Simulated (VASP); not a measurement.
# SbAu (F-43m) in VASP: a series of runs

SbAu is run at these levels: r2SCAN, PBE; tasks: single point.

Everything below comes from runs of VASP 6.6.1. Logs are shortened: lines on timing, memory, paths and dates and some standing lists are left out, and cuts for length are marked.

**1. The cell of the first run**

It takes space group F-43m (No. 216, cubic). The conventional cell has a = 6.212 Å, b = 6.212 Å, c = 6.212 Å, α = 90.00°, β = 90.00°, γ = 90.00°. Au (site symmetry -43m) has 4 Sb at 2.69 Å within 3.5 Å. Sb (site symmetry -43m) has 4 Au at 2.69 Å within 3.5 Å.

**2. Single point, r2SCAN**

The input, POSCAR:

```
SbAu
1.0
    0.0000000000      3.1059998778      3.1059998778
    3.1059998778      0.0000000000      3.1059998778
    3.1059998778      3.1059998778      0.0000000000
Au Sb
1 1
Direct
    0.0000000000      0.0000000000      0.0000000000
    0.2500000000      0.2500000000      0.2500000000
```

The input, INCAR.step1:

```
SYSTEM = SbAu
  PREC = Accurate
  ENCUT = 550
  ISMEAR = 0
  SIGMA = 0.05
  LREAL = .FALSE.
  LASPH = .TRUE.
  NELM = 120
  NBANDS = 15
  GGA = PE
  ALGO = Normal
  EDIFF = 1E-5
  LWAVE = .TRUE.
  LCHARG = .FALSE.
  GGA_COMPAT = .FALSE.
```

The input, INCAR.step2:

```
SYSTEM = SbAu
  PREC = Accurate
  ENCUT = 550
  EDIFF = 1E-6
  ISMEAR = 0
  SIGMA = 0.05
  LREAL = .FALSE.
  LASPH = .TRUE.
  NELM = 120
  ALGO = Normal
  ISIF = 2
  LWAVE = .FALSE.
  LCHARG = .TRUE.
  METAGGA = R2SCAN
  LMIXTAU = .TRUE.
  LELF = .TRUE.
  LVHAR = .TRUE.
  NBANDS = 15
  ISTART = 1
  GGA_COMPAT = .FALSE.
```

The input, KPOINTS:

```
regular mesh
0
G
  10 10 10
  0 0 0
```

Potentials or basis: VASP PAW PBE potentials, release 64 (Au, Sb).

Run with:

```console
$ cat potpaw_PBE.64/Au/POTCAR potpaw_PBE.64/Sb/POTCAR > POTCAR
$ cp INCAR.step1 INCAR
$ mpirun -np 1 vasp_std > vasp.out
$ cp INCAR.step2 INCAR
$ mpirun -np 1 vasp_std > vasp.out
```

OUTCAR:

```text
SYSTEM = SbAu
   PREC = Accurate
   ENCUT = 550
   EDIFF = 1E-6
   ISMEAR = 0
   LREAL = .FALSE.
   LASPH = .TRUE.
   NELM = 120
   ISIF = 2
   METAGGA = R2SCAN
   ISTART = 1

 ion  position               nearest neighbor table
   1  0.000  0.000  0.000-   2 2.69   2 2.69   2 2.69   2 2.69
   2  0.250  0.250  0.250-   1 2.69   1 2.69   1 2.69   1 2.69

  LATTYP: Found a face centered cubic cell.
 ALAT       =     6.2119997556

  Lattice vectors:

 A1 = (   0.0000000000,   3.1059998778,   3.1059998778)
 A2 = (   3.1059998778,   0.0000000000,   3.1059998778)
 A3 = (   3.1059998778,   3.1059998778,   0.0000000000)

Analysis of symmetry for initial positions (statically):
=====================================================================
 Subroutine PRICEL returns:
 Original cell was already a primitive cell.

 Routine SETGRP: Setting up the symmetry group for a
 face centered cubic supercell.

 Subroutine GETGRP returns: Found 24 space group operations
 (whereof 24 operations were pure point group operations)
 out of a pool of 48 trial point group operations.

The static configuration has the point symmetry T_d .

Analysis of symmetry for dynamics (positions and initial velocities):
=====================================================================
 Subroutine PRICEL returns:
 Original cell was already a primitive cell.

 Routine SETGRP: Setting up the symmetry group for a
 face centered cubic supercell.

 Subroutine GETGRP returns: Found 24 space group operations
 (whereof 24 operations were pure point group operations)
 out of a pool of 48 trial point group operations.

The dynamic configuration has the point symmetry T_d .

 Subroutine INISYM returns: Found 24 space group operations
 (whereof 24 operations are pure point group operations),
 and found     1 'primitive' translations

----------------------------------------------------------------------------------------

                                     Primitive cell

  volume of cell :      59.9286

  direct lattice vectors                    reciprocal lattice vectors
     0.000000000  3.105999878  3.105999878    -0.160978757  0.160978757  0.160978757
     3.105999878  0.000000000  3.105999878     0.160978757 -0.160978757  0.160978757
     3.105999878  3.105999878  0.000000000     0.160978757  0.160978757 -0.160978757

  length of vectors
     4.392547152  4.392547152  4.392547152     0.278823386  0.278823386  0.278823386

  position of ions in fractional coordinates (direct lattice)
     0.000000000  0.000000000  0.000000000
     0.250000000  0.250000000  0.250000000

  ion indices of the primitive-cell ions
   primitive index   ion index
                 1           1
                 2           2

----------------------------------------------------------------------------------------

 KPOINTS: regular mesh

Automatic generation of k-mesh.
 Grid dimensions read from file:
 generate k-points for:   10   10   10

 Generating k-lattice:

  Cartesian coordinates                     Fractional coordinates (reciprocal lattice)
    -0.016097876  0.016097876  0.016097876     0.100000000  0.000000000  0.000000000
     0.016097876 -0.016097876  0.016097876     0.000000000  0.100000000  0.000000000
     0.016097876  0.016097876 -0.016097876     0.000000000  0.000000000  0.100000000

  Length of vectors
     0.027882339  0.027882339  0.027882339

  Shift w.r.t. Gamma in fractional coordinates (k-lattice)
     0.000000000  0.000000000  0.000000000

 Subroutine IBZKPT returns following result:
 ===========================================

 Found     47 irreducible k-points:

 Following reciprocal coordinates:
            Coordinates               Weight
  0.000000  0.000000  0.000000      1.000000
  0.100000  0.000000  0.000000      8.000000
  0.200000  0.000000  0.000000      8.000000
  0.300000  0.000000  0.000000      8.000000
  0.400000  0.000000  0.000000      8.000000
  0.500000  0.000000  0.000000      4.000000
[... 16 lines left out ...]
  0.300000  0.300000  0.000000      6.000000
  0.400000  0.300000  0.000000     24.000000
 [... further k-points ...]
   k-points           NKPTS =     47   k-points in BZ     NKDIM =     47   number of bands    NBANDS=     15
   number of dos      NEDOS =    301   number of ions     NIONS =      2
   total plane-waves  NPLWV =  46656
   dimension x,y,z NGX =    36 NGY =   36 NGZ =   36
   dimension x,y,z NGXF=    72 NGYF=   72 NGZF=   72
   ions per type =               1   1
   NGX,Y,Z   is equivalent  to a cutoff of  13.63, 13.63, 13.63 a.u.
   NGXF,Y,Z  is equivalent  to a cutoff of  27.25, 27.25, 27.25 a.u.
 SYSTEM =  SbAu
   PREC   = accura    normal or accurate (medium, high low for compatibility)
   ISTART =      1    job   : 0-new  1-cont  2-samecut
   ICHARG =      0    charge: 1-file 2-atom 10-const
   ISPIN  =      1    spin polarized calculation?
   LNONCOLLINEAR =      F non collinear calculations
   LSORBIT =      F    spin-orbit coupling
   LASPH  =      T    aspherical Exc in radial PAW
   ENCUT  =  550.0 eV  40.42 Ry    6.36 a.u.   8.40  8.40  8.40*2*pi/ulx,y,z
   NELM   =    120;   NELMIN=  2; NELMDL=  0     # of ELM steps
   EDIFF  = 0.1E-05   stopping-criterion for ELM
   LREAL  =      F    real-space projection
   EDIFFG = 0.1E-04   stopping-criterion for IOM
   NSW    =      0    number of steps for IOM
   IBRION =     -1    ionic relax: 0-MD 1-quasi-New 2-CG
   NFREE  =      0    steps in history (QN), initial steepest desc. (CG)
   ISIF   =      2    stress and relaxation
   ISYM   =      2    0-nonsym 1-usesym 2-fastsym
   POTIM  = 0.5000    time-step for ionic-motion
   TEBEG  =    0.0;   TEEND  =   0.0 temperature during run
   PSTRESS=    0.0 pullay stress
   NELECT =      16.0000    total number of electrons
   NUPDOWN=      -1.0000    fix difference up-down
   EMIN   =  10.00;   EMAX   =-10.00  energy-range for DOS
   EFERMI =   0.00;   METHOD = LEGACY
   ISMEAR =     0;   SIGMA  =   0.05  broadening in eV -4-tet -1-fermi 0-gaus
   EFERMI_NEDOS =   21; number of points for ismear=-14 and -15
   IALGO  =     38    algorithm
   IMIX   =      4    mixing-type and parameters
     AMIX     =   0.40;   BMIX     =  1.00
     AMIX_MAG =   1.60;   BMIX_MAG =  1.00
  volume/ion in A,a.u.               =      29.96       202.21
  Fermi-wavevector in a.u.,A,eV,Ry     =   1.054152  1.992059 15.119300  1.111237
  Thomas-Fermi vector in A             =   2.189302
   LORBIT       =      0    0 simple, 1 ext, 2 COOP (PROOUT), +10 PAW based schemes
   METAGGA = R2SCAN    functional components
   LHFCALC =     F    Hartree Fock is set to
   AEXX    =    0.0000 exact exchange contribution
   IVDW    =     0    specifies the selected vdW correction
   LEPSILON=     F    determine dielectric tensor
   LRPA    =     F    only Hartree local field effects (RPA)
 non-spin polarized calculation
 Gauss-broadening in eV      SIGMA  =   0.05
  energy-cutoff  :      550.00
  volume of cell :       59.93
 maximum number of plane-waves:      1807
 NGX is ok and might be reduce to    36

 number of electron      16.0000001 magnetization

 Free energy of the ion-electron system (eV)
  ---------------------------------------------------
  ext. energy  EPLUGINS =         0.00000000
  ---------------------------------------------------
  free energy    TOTEN  =       -76.00383941 eV

  energy without entropy =      -76.00116577  energy(sigma->0) =      -76.00250259

 E-fermi :   4.7851     XC(G=0):  -9.9325

 val. band max:        4.7816858008   @ k =  -0.4000   0.3000   0.0000
 cond. band min:       4.7958694197   @ k =   0.5000   0.3000   0.1000
 fundamental gap:      0.0141836189
 Fermi energy:         4.7851113531

 k-point     1 :       0.0000    0.0000    0.0000
  band No.  band energies     occupation
      1      -6.2606      2.00000
      2      -0.6312      2.00000
      3      -0.6312      2.00000
      4      -0.6312      2.00000
      5       0.3938      2.00000
      6       0.3938      2.00000
      7       7.4103      0.00000
      8       7.6250      0.00000
      9       7.6250      0.00000
     10       7.6250      0.00000
     11      10.5549      0.00000
     12      10.5549      0.00000
     13      10.5549      0.00000
     14      12.8364      0.00000
     15      16.0796      0.00000

 k-point     2 :       0.1000    0.0000    0.0000
  band No.  band energies     occupation
      1      -6.1760      2.00000
      2      -0.6469      2.00000
      3      -0.6055      2.00000
      4      -0.6055      2.00000
      5       0.3884      2.00000
      6       0.3884      2.00000
      7       6.1082      0.00000
      8       7.3939      0.00000
      9       7.3939      0.00000
     10       8.2621      0.00000
     11      10.6676      0.00000
     12      10.8061      0.00000
     13      10.8061      0.00000
     14      13.6396      0.00000
     15      15.4206      0.00000

 k-point     3 :       0.2000    0.0000    0.0000
  band No.  band energies     occupation
      1      -5.9408      2.00000
      2      -0.6641      2.00000
      3      -0.5416      2.00000
      4      -0.5416      2.00000
      5       0.3824      2.00000
      6       0.3824      2.00000
      7       4.4490      2.00000
      8       6.8996      0.00000
      9       6.8996      0.00000
     10       8.2924      0.00000
     11      11.2846      0.00000
     12      11.2846      0.00000
     13      11.4827      0.00000
     14      14.0990      0.00000
     15      15.0408      0.00000
[... 343 lines left out ...]
 k-point    23 :       0.3000    0.3000    0.0000
  band No.  band energies     occupation
      1      -5.3851      2.00000
      2      -0.9131      2.00000
      3      -0.2391      2.00000
      4      -0.2391      2.00000
      5       0.2956      2.00000
      6       0.4746      2.00000
      7       3.2815      2.00000
      8       4.8745      0.01150
      9       4.8745      0.01150
     10       8.6590      0.00000
     11       9.7577      0.00000
     12      14.0197      0.00000
     13      14.0197      0.00000
     14      14.0929      0.00000
     15      16.5823      0.00000

 k-point    24 :       0.4000    0.3000    0.0000
  band No.  band energies     occupation
      1      -5.1418      2.00000
      2      -0.9083      2.00000
      3      -0.1474      2.00000
      4      -0.1474      2.00000
      5       0.3785      2.00000
      6       0.4874      2.00000
      7       2.4401      2.00000
      8       4.3004      2.00000
      9       4.5392      2.00000
     10       8.8713      0.00000
     11       9.7569      0.00000
     12      13.6370      0.00000
     13      14.3936      0.00000
     14      15.8356      0.00000
     15      16.8696      0.00000

 [... further k-points ...]

------------------------ aborting loop because EDIFF is reached ----------------------------------------

  FORCE on cell =-STRESS in cart. coord.  units (eV):
  Direction    XX          YY          ZZ          XY          YZ          ZX
  --------------------------------------------------------------------------------------
  -------------------------------------------------------------------------------------
  Total       -0.8500453     -0.8500453     -0.8500453      0.0000000      0.0000000      0.0000000
  in kB      -22.7257561    -22.7257561    -22.7257561      0.0000000      0.0000000      0.0000000
  external PRESSURE =     -22.7257561 kB  Pullay stress =       0.0000000 kB

 VOLUME and BASIS-vectors are now :
 -----------------------------------------------------------------------------
  energy-cutoff  :      550.00
  volume of cell :       59.93
      direct lattice vectors                 reciprocal lattice vectors
     0.000000000  3.105999878  3.105999878    -0.160978757  0.160978757  0.160978757
     3.105999878  0.000000000  3.105999878     0.160978757 -0.160978757  0.160978757
     3.105999878  3.105999878  0.000000000     0.160978757  0.160978757 -0.160978757

 POSITION                                       TOTAL-FORCE (eV/Angst)
 -----------------------------------------------------------------------------------
      0.00000      0.00000      0.00000        -0.000000      0.000000      0.000000
      1.55300      1.55300      1.55300         0.000000     -0.000000     -0.000000
 -----------------------------------------------------------------------------------
    total drift:                               -0.000000     -0.000000     -0.000000

  FREE ENERGIE OF THE ION-ELECTRON SYSTEM (eV)
  ---------------------------------------------------
  free  energy   TOTEN  =       -76.0038394117 eV

  energy  without entropy=      -76.0011657650  energy(sigma->0) =      -76.00250259
```

Wall time 2.1 min (1 thread of Intel Xeon (Emerald Rapids), shared host); peak memory 0.24 GiB.

What came out:

```
Free energy            : -76.0038 eV
Pressure               : -2.3 GPa
Band gap on the k mesh : zero (bands 8 and 9 overlap by 3.86 eV)
```

Levels at points of the mesh, in eV from the Fermi level:
```
           k point  band 4  band 5  band 6  band 7  band 8  band 9  band 10  band 11  band 12  band 13
(0.00, 0.00, 0.00)   -5.42   -4.39   -4.39    2.63    2.84    2.84     2.84     5.77     5.77     5.77
(0.50, 0.00, 0.00)   -4.86   -4.34   -4.34   -3.93    1.12    1.12     3.19     6.86     6.86     8.20
(0.50, 0.50, 0.00)   -4.72   -4.27   -3.83   -3.75   -0.93   -0.93     3.92     4.15    11.42    11.83
```

Caveat: the PAW data sets were made with another functional, which shifts forces and pressure a little; spin-orbit coupling is left out, which moves the levels of the heavy elements.

[end of part 1 of 2]

The gap in the log of VASP goes by the Fermi energy; the results here count the filled bands.